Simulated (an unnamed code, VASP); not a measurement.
**Two plane-wave programs on HgS**

```xyz
2
Lattice="0.0000 2.9652 2.9652 2.9652 0.0000 2.9652 2.9652 2.9652 0.0000" Properties=species:S:1:pos:R:3 pbc="T T T"
Hg    0.0000    0.0000    0.0000
S     1.4826    1.4826    1.4826
```

Alike in both runs: task single point; functional HSE06; k mesh 4 × 4 × 4; occupations fermi-dirac, width 0.02 eV; non-collinear spin, spin-orbit coupling.

|  | VASP | unnamed code |
| --- | --- | --- |
| version | VASP 6.6.1 | unnamed code |
| potentials or method | VASP PAW PBE potentials, release 64 (Hg, S) | plane waves, PAW |
| plane-wave cutoff (eV) | 400 | 420 |
| valence electrons in the cell | 18 | 26 |

|  | VASP | unnamed code | unnamed code less VASP |
| --- | --- | --- | --- |
| net moment per atom (μB) | 0.00 | 0.00 | 0.000 |

The functional is the same, so the differences come from potentials, cutoffs and numerics. VASP's potentials hold 18 valence electrons a cell and the unnamed code's 26, so a difference there can come from the potentials and not from the codes.

The k mesh is coarse, so the values compare programs but aren't converged.

Cost of the runs:

|  | VASP | unnamed code |
| --- | --- | --- |
| wall time | not given | 46 s |
| run on | 1 core | 4 threads |
| processor | Intel Xeon Platinum 8375C (Ice Lake) | Arm Neoverse V1 |
| launch command | `mpirun -np 1 vasp_ncl > vasp.out` | `dft run input.yaml --threads 4 --pin off --max-ram 7372MiB --backend cpu --events-out ev --progress --plain --runs-dir out` |

Each time is that of a single run on a host shared with other jobs, which can slow it. A time includes anything else that the run computed. The unnamed code was a development build. These times show the scale of the cost.
